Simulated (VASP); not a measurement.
# AlNi2 (P-3m1) in VASP: single point with PBE

Aim: the single point of AlNi2 with PBE.

Program: VASP 6.6.1. These are calculated values, not measurements. Logs are shortened: lines on timing, memory, paths and dates and some standing lists are left out, and cuts for length are marked.

**1. The cell of the first run**

The structure is trigonal, space group P-3m1 (No. 164). The conventional cell has a = 3.975 Å, b = 3.975 Å, c = 4.906 Å, α = 90.00°, β = 90.00°, γ = 120.00°. Within 3.2 Å of Al (site symmetry 3m) lie 11 Ni at 2.39 to 2.81 Å and 3 Al at 2.84 Å. Within 3.2 Å of Ni (site symmetry 3m) lie 5 Al at 2.39 to 2.52 Å and 9 Ni at 2.42 to 2.85 Å. Ni (site symmetry -3m) has 8 Ni at 2.42 to 2.45 Å and 6 Al at 2.81 Å within 3.2 Å. Ni (site symmetry -3m) has 6 Al at 2.44 Å and 8 Ni at 2.45 to 2.85 Å within 3.2 Å.

**2. Single point, PBE**

INCAR

```
  ALGO = Normal
  EDIFF = 1E-6
  ENCUT = 600
  GGA = PE
  GGA_COMPAT = F
  ISIF = 2
  ISMEAR = 0
  LASPH = T
  LCHARG = F
  LREAL = F
  LWAVE = F
  NBANDS = 32
  NELM = 120
  PREC = Accurate
  SIGMA = 0.15
```

KPOINTS

```
k-points
0
Gamma
  12 12 10
```

POSCAR

```
AlNi2
1.0
    3.9748989536      0.0000000000      0.0000000000
   -1.9874494768      3.4423634713      0.0000000000
    0.0000000000      0.0000000000      4.9060444288
Al Ni
2 4
Direct
    0.3333333333      0.6666666667      0.1706958177
    0.6666666667      0.3333333333      0.8293041823
    0.3333333333      0.6666666667      0.6569627369
    0.6666666667      0.3333333333      0.3430372631
    0.0000000000      0.0000000000      0.5000000000
    0.0000000000      0.0000000000      0.0000000000
```

Potentials or basis: VASP PAW PBE potentials, release 64 (Al, Ni).

Started as:

```bash
$ cat potpaw_PBE.64/Al/POTCAR potpaw_PBE.64/Ni/POTCAR > POTCAR
$ mpirun -np 1 vasp_std > vasp.out
```

OUTCAR:

```text
EDIFF = 1E-6
   ENCUT = 600
   GGA = PE
   ISIF = 2
   ISMEAR = 0
   LASPH = T
   LREAL = F
   NELM = 120
   PREC = Accurate

 ion  position               nearest neighbor table
   1  0.333  0.667  0.171-   3 2.39   6 2.44   6 2.44   6 2.44   4 2.45   4 2.45   4 2.45   3 2.52
                             5 2.81   5 2.81   5 2.81   2 2.84   2 2.84   2 2.84
   2  0.667  0.333  0.829-   4 2.39   6 2.44   6 2.44   6 2.44   3 2.45   3 2.45   3 2.45   4 2.52
                             5 2.81   5 2.81   5 2.81   1 2.84   1 2.84   1 2.84
   3  0.333  0.667  0.657-   1 2.39   5 2.42   5 2.42   5 2.42   2 2.45   2 2.45   2 2.45   1 2.52
                             4 2.76   4 2.76   4 2.76   6 2.85   6 2.85   6 2.85
   4  0.667  0.333  0.343-   2 2.39   5 2.42   5 2.42   5 2.42   1 2.45   1 2.45   1 2.45   2 2.52
                             3 2.76   3 2.76   3 2.76   6 2.85   6 2.85   6 2.85
   5  0.000  0.000  0.500-   3 2.42   4 2.42   4 2.42   3 2.42   4 2.42   3 2.42   6 2.45   6 2.45
                             1 2.81   2 2.81   1 2.81   2 2.81   2 2.81   1 2.81
   6  0.000  0.000  0.000-   1 2.44   2 2.44   2 2.44   1 2.44   2 2.44   1 2.44   5 2.45   5 2.45
                             3 2.85   4 2.85   4 2.85   3 2.85   3 2.85   4 2.85

  LATTYP: Found a hexagonal cell.
 ALAT       =     3.9748989536
 C/A-ratio  =     1.2342563889

  Lattice vectors:

 A1 = (   3.9748989536,   0.0000000000,   0.0000000000)
 A2 = (  -1.9874494768,   3.4423634713,   0.0000000000)
 A3 = (   0.0000000000,   0.0000000000,   4.9060444288)

Analysis of symmetry for initial positions (statically):
=====================================================================
 Subroutine PRICEL returns:
 Original cell was already a primitive cell.

 Routine SETGRP: Setting up the symmetry group for a
 hexagonal supercell.

 Subroutine GETGRP returns: Found 12 space group operations
 (whereof 12 operations were pure point group operations)
 out of a pool of 24 trial point group operations.

The static configuration has the point symmetry D_3d.

Analysis of symmetry for dynamics (positions and initial velocities):
=====================================================================
 Subroutine PRICEL returns:
 Original cell was already a primitive cell.

 Routine SETGRP: Setting up the symmetry group for a
 hexagonal supercell.

 Subroutine GETGRP returns: Found 12 space group operations
 (whereof 12 operations were pure point group operations)
 out of a pool of 24 trial point group operations.

The dynamic configuration has the point symmetry D_3d.

 Subroutine INISYM returns: Found 12 space group operations
 (whereof 12 operations are pure point group operations),
 and found     1 'primitive' translations

----------------------------------------------------------------------------------------

                                     Primitive cell

  volume of cell :      67.1296

  direct lattice vectors                    reciprocal lattice vectors
     3.974898954  0.000000000  0.000000000     0.251578722  0.145249043  0.000000000
    -1.987449477  3.442363471  0.000000000     0.000000000  0.290498086  0.000000000
     0.000000000  0.000000000  4.906044429     0.000000000  0.000000000  0.203830197

  length of vectors
     3.974898954  3.974898954  4.906044429     0.290498086  0.290498086  0.203830197

  position of ions in fractional coordinates (direct lattice)
     0.333333333  0.666666667  0.170695818
     0.666666667  0.333333333  0.829304182
     0.333333333  0.666666667  0.656962737
     0.666666667  0.333333333  0.343037263
     0.000000000  0.000000000  0.500000000
     0.000000000  0.000000000  0.000000000

  ion indices of the primitive-cell ions
   primitive index   ion index
                 1           1
                 2           2
                 3           3
                 4           4
                 5           5
                 6           6

----------------------------------------------------------------------------------------

 KPOINTS: k-points

Automatic generation of k-mesh.
 Grid dimensions read from file:
 generate k-points for:   12   12   10

 Generating k-lattice:

  Cartesian coordinates                     Fractional coordinates (reciprocal lattice)
     0.020964894  0.012104087  0.000000000     0.083333333  0.000000000  0.000000000
     0.000000000  0.024208174  0.000000000     0.000000000  0.083333333  0.000000000
     0.000000000  0.000000000  0.020383020     0.000000000  0.000000000  0.100000000

  Length of vectors
     0.024208174  0.024208174  0.020383020

  Shift w.r.t. Gamma in fractional coordinates (k-lattice)
     0.000000000  0.000000000  0.000000000

 Subroutine IBZKPT returns following result:
 ===========================================

 Found    162 irreducible k-points:

 Following reciprocal coordinates:
            Coordinates               Weight
  0.000000  0.000000  0.000000      1.000000
  0.083333  0.000000  0.000000      6.000000
  0.166667  0.000000  0.000000      6.000000
  0.250000  0.000000  0.000000      6.000000
  0.333333  0.000000  0.000000      6.000000
  0.416667  0.000000  0.000000      6.000000
[... 16 lines left out ...]
  0.166667  0.000000  0.100000      6.000000
  0.000000  0.166667  0.100000      6.000000
 [... further k-points ...]
   k-points           NKPTS =    162   k-points in BZ     NKDIM =    162   number of bands    NBANDS=     32
   number of dos      NEDOS =    301   number of ions     NIONS =      6
   total plane-waves  NPLWV =  40960
   dimension x,y,z NGX =    32 NGY =   32 NGZ =   40
   dimension x,y,z NGXF=    64 NGYF=   64 NGZF=   80
   ions per type =               2   4
   NGX,Y,Z   is equivalent  to a cutoff of  13.38, 13.38, 13.55 a.u.
   NGXF,Y,Z  is equivalent  to a cutoff of  26.77, 26.77, 27.11 a.u.
 SYSTEM =  unknown system
   PREC   = accura    normal or accurate (medium, high low for compatibility)
   ISTART =      0    job   : 0-new  1-cont  2-samecut
   ICHARG =      2    charge: 1-file 2-atom 10-const
   ISPIN  =      1    spin polarized calculation?
   LNONCOLLINEAR =      F non collinear calculations
   LSORBIT =      F    spin-orbit coupling
   LASPH  =      T    aspherical Exc in radial PAW
   ENCUT  =  600.0 eV  44.10 Ry    6.64 a.u.   7.94  7.94  9.80*2*pi/ulx,y,z
   NELM   =    120;   NELMIN=  2; NELMDL= -5     # of ELM steps
   EDIFF  = 0.1E-05   stopping-criterion for ELM
   LREAL  =      F    real-space projection
[... 7 lines left out ...]
   TEBEG  =    0.0;   TEEND  =   0.0 temperature during run
   PSTRESS=    0.0 pullay stress
   NELECT =      46.0000    total number of electrons
   NUPDOWN=      -1.0000    fix difference up-down
   EMIN   =  10.00;   EMAX   =-10.00  energy-range for DOS
   EFERMI =   0.00;   METHOD = LEGACY
   ISMEAR =     0;   SIGMA  =   0.15  broadening in eV -4-tet -1-fermi 0-gaus
   EFERMI_NEDOS =   21; number of points for ismear=-14 and -15
   IALGO  =     38    algorithm
   IMIX   =      4    mixing-type and parameters
     AMIX     =   0.40;   BMIX     =  1.00
     AMIX_MAG =   1.60;   BMIX_MAG =  1.00
  volume/ion in A,a.u.               =      11.19        75.50
  Fermi-wavevector in a.u.,A,eV,Ry     =   1.443298  2.727438 28.342420  2.083109
  Thomas-Fermi vector in A             =   2.561721
   LORBIT       =      0    0 simple, 1 ext, 2 COOP (PROOUT), +10 PAW based schemes
   GGA     = PE    functional components
   LHFCALC =     F    Hartree Fock is set to
   AEXX    =    0.0000 exact exchange contribution
   IVDW    =     0    specifies the selected vdW correction
   LEPSILON=     F    determine dielectric tensor
   LRPA    =     F    only Hartree local field effects (RPA)
 non-spin polarized calculation
 Gauss-broadening in eV      SIGMA  =   0.15
  energy-cutoff  :      600.00
  volume of cell :       67.13
 maximum number of plane-waves:      2266
   NGX = 15   NGY = 15   NGZ = 19

 number of electron      46.0000016 magnetization

 Free energy of the ion-electron system (eV)
  ---------------------------------------------------
  ext. energy  EPLUGINS =         0.00000000
  ---------------------------------------------------
  free energy    TOTEN  =       -32.22520098 eV

  energy without entropy =      -32.18470964  energy(sigma->0) =      -32.20495531

 E-fermi :  10.1539     XC(G=0): -12.6055

 val. band max:       10.1425577687   @ k =   0.3333   0.2500   0.4000
 cond. band min:      10.1606946284   @ k =   0.2500   0.2500   0.1000
 fundamental gap:      0.0181368597
 Fermi energy:        10.1538806267

 k-point     1 :       0.0000    0.0000    0.0000
  band No.  band energies     occupation
      1      -0.5390      2.00000
      2       4.9003      2.00000
      3       4.9416      2.00000
      4       6.3355      2.00000
      5       6.3355      2.00000
      6       6.7757      2.00000
[... 24 lines left out ...]
     31      17.1811      0.00000
     32      17.1811      0.00000

 k-point     2 :       0.0833    0.0000    0.0000
  band No.  band energies     occupation
      1      -0.4488      2.00000
      2       4.9388      2.00000
      3       4.9656      2.00000
      4       6.3321      2.00000
      5       6.3676      2.00000
      6       6.7287      2.00000
[... 24 lines left out ...]
     31      17.1259      0.00000
     32      17.5009      0.00000

 k-point     3 :       0.1667    0.0000    0.0000
  band No.  band energies     occupation
      1      -0.1800      2.00000
      2       4.9122      2.00000
      3       5.1542      2.00000
      4       6.2240      2.00000
      5       6.4576      2.00000
      6       6.5566      2.00000
[... 24 lines left out ...]
     31      16.9947      0.00000
     32      17.4815      0.00000

 k-point     4 :       0.2500    0.0000    0.0000
  band No.  band energies     occupation
      1       0.2613      2.00000
      2       4.7740      2.00000
      3       5.4282      2.00000
      4       5.8134      2.00000
      5       6.3928      2.00000
      6       6.5866      2.00000
[... 24 lines left out ...]
     31      17.3275      0.00000
     32      17.4454      0.00000

 k-point     5 :       0.3333    0.0000    0.0000
  band No.  band energies     occupation
      1       0.8638      2.00000
      2       4.2832      2.00000
      3       5.3373      2.00000
      4       5.8591      2.00000
      5       6.3014      2.00000
      6       6.7223      2.00000
[... 584 lines left out ...]
     31      17.1637      0.00000
     32      17.6777      0.00000

 k-point    22 :       0.0000    0.0833    0.1000
  band No.  band energies     occupation
      1      -0.3869      2.00000
      2       4.2197      2.00000
      3       5.5155      2.00000
      4       6.3332      2.00000
      5       6.3957      2.00000
      6       6.7177      2.00000
[... 24 lines left out ...]
     31      17.0164      0.00000
     32      17.4188      0.00000

 k-point    23 :       0.1667    0.0000    0.1000
  band No.  band energies     occupation
      1      -0.1188      2.00000
      2       4.3615      2.00000
      3       5.4922      2.00000
      4       6.3551      2.00000
      5       6.4177      2.00000
      6       6.4599      2.00000
[... 24 lines left out ...]
     31      17.2422      0.00000
     32      17.8938      0.00000

 k-point    24 :       0.0000    0.1667    0.1000
  band No.  band energies     occupation
      1      -0.1189      2.00000
      2       4.3849      2.00000
      3       5.4244      2.00000
      4       6.2846      2.00000
      5       6.5027      2.00000
      6       6.6761      2.00000
[... 24 lines left out ...]
     31      16.8233      0.00000
     32      17.0903      0.00000

 [... further k-points ...]
[... 5 lines left out ...]
  --------------------------------------------------------------------------------------
  -------------------------------------------------------------------------------------
  Total        3.2328374      3.2328374      2.8269786      0.0000000      0.0000000      0.0000000
  in kB       77.1578546     77.1578546     67.4712591      0.0000000      0.0000000      0.0000000
  external PRESSURE =      73.9289894 kB  Pullay stress =       0.0000000 kB

 VOLUME and BASIS-vectors are now :
 -----------------------------------------------------------------------------
  energy-cutoff  :      600.00
  volume of cell :       67.13
      direct lattice vectors                 reciprocal lattice vectors
     3.974898954  0.000000000  0.000000000     0.251578722  0.145249043  0.000000000
    -1.987449477  3.442363471  0.000000000     0.000000000  0.290498086  0.000000000
     0.000000000  0.000000000  4.906044429     0.000000000  0.000000000  0.203830197

 POSITION                                       TOTAL-FORCE (eV/Angst)
 -----------------------------------------------------------------------------------
     -0.00000      2.29491      0.83744         0.000000      0.000000      0.275446
      1.98745      1.14745      4.06860         0.000000      0.000000     -0.275446
     -0.00000      2.29491      3.22309        -0.000000      0.000000      0.735631
      1.98745      1.14745      1.68296         0.000000      0.000000     -0.735631
      0.00000      0.00000      2.45302         0.000000      0.000000      0.000000
      0.00000      0.00000      0.00000         0.000000      0.000000      0.000000
 -----------------------------------------------------------------------------------
    total drift:                                0.000000     -0.000000     -0.000000

  FREE ENERGIE OF THE ION-ELECTRON SYSTEM (eV)
  ---------------------------------------------------
  free  energy   TOTEN  =       -32.2252009784 eV

  energy  without entropy=      -32.1847096436  energy(sigma->0) =      -32.20495531
```

Wall time 6.7 min (1 thread of Oxide Virtual Turin-like, shared host); peak memory 0.41 GiB.

What came out:

```
Free energy            : -32.2252 eV
Pressure               : 7.4 GPa
Largest force          : 0.736 eV/Å
Band gap on the k mesh : zero (bands 23 and 24 overlap by 4.01 eV)
```

Forces on the atoms (eV/Å):
```
Al   0.000  0.000  0.275
Al   0.000  0.000 -0.275
Ni   0.000  0.000  0.736
Ni   0.000  0.000 -0.736
Ni   0.000  0.000  0.000
Ni   0.000  0.000  0.000
```

Caveat: the cell stands under pressure. Spin polarisation is off, so any magnetic state and its effect on volume and gap are missing.
